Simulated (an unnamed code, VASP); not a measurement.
**Tl: VASP beside the unnamed code**

INCAR

```
SYSTEM = Tl
  PREC = Accurate
  ENCUT = 520
  EDIFF = 1E-6
  ISMEAR = 1
  SIGMA = 0.6
  LREAL = .FALSE.
  LASPH = .TRUE.
  NELM = 60
  ALGO = Normal
  ISIF = 2
  LWAVE = .FALSE.
  LCHARG = .FALSE.
  NBANDS = 20
```

Contents of KPOINTS:

```
Automatic mesh
0
G
  11 11 6
  0 0 0
```

Contents of POSCAR:

```
Tl
1.0
    3.4014029632      0.0000000000      0.0000000000
   -1.7007014816      2.9457013746      0.0000000000
    0.0000000000      0.0000000000      5.4430041633
Tl
2
Direct
    0.3333333333      0.6666666667      0.2500000000
    0.6666666667      0.3333333333      0.7500000000
```

Input for the unnamed code:

```yaml
crystal:
  lattice:
    - [3.4014029632, 0.0, 0.0]
    - [-1.7007014816, 2.9457013746, 0.0]
    - [0.0, 0.0, 5.4430041633]
  atoms:
    - { symbol: Tl, position: [0.3333333333, 0.6666666667, 0.25] }
    - { symbol: Tl, position: [0.6666666667, 0.3333333333, 0.75] }
hamiltonian:
  xc: lda
  pseudopotentials:
    kind: paw
    paw:
      Tl: "pseudopotentials/Tl.paw"
basis:
  ecutwfc: 420
  fft_grid_basis: typed
kpoints:
  mp_grid: { grid: [11, 11, 6], shift: [0, 0, 0] }
magnetization:
  spin_polarized: false
scf:
  occupations: { method: methfessel_paxton, width: 0.6 }
  lower_state_search: "off"
output:
  stress: true
```

Alike in both runs: task single point; functional LDA; k mesh 11 × 11 × 6; occupations methfessel-paxton of order 1, width 0.6 eV; no spin polarisation.

|  | VASP | unnamed code |
| --- | --- | --- |
| version | VASP 6.6.1 | unnamed code |
| potentials or method | VASP PAW LDA potentials, release 64 (Tl_d), cutoff 520 eV | plane waves (420 eV) with PAW, scalar-relativistic |
| valence electrons in the cell | 26 | 26 |

```tsv
	VASP	unnamed code	unnamed code less VASP
pressure (GPa)	0.0	-0.1	-0.10
traceless stress, the component that is largest in VASP (GPa)	-0.08	-0.11	-0.031
```

LDA's correlation is that of Perdew and Zunger in VASP and of Perdew and Wang (1992) in the unnamed code.

Neither program's run includes spin-orbit coupling.

How long it took:

|  | VASP | unnamed code |
| --- | --- | --- |
| wall time | not given | 1.4 s |
| run on | 1 core | 2 threads |
| processor | AMD EPYC 9R45 (Zen 5) | Arm Neoverse V1 |
| launch command | `mpirun -np 1 vasp_std > vasp.out` | `dft run input.yaml --threads 2 --pin off --max-ram 5120MiB --backend cpu --events-out ev --progress --plain --runs-dir out` |

Each run was timed once on a shared host, so it is rough. A time includes anything else that the run computed. The unnamed code was a development build.
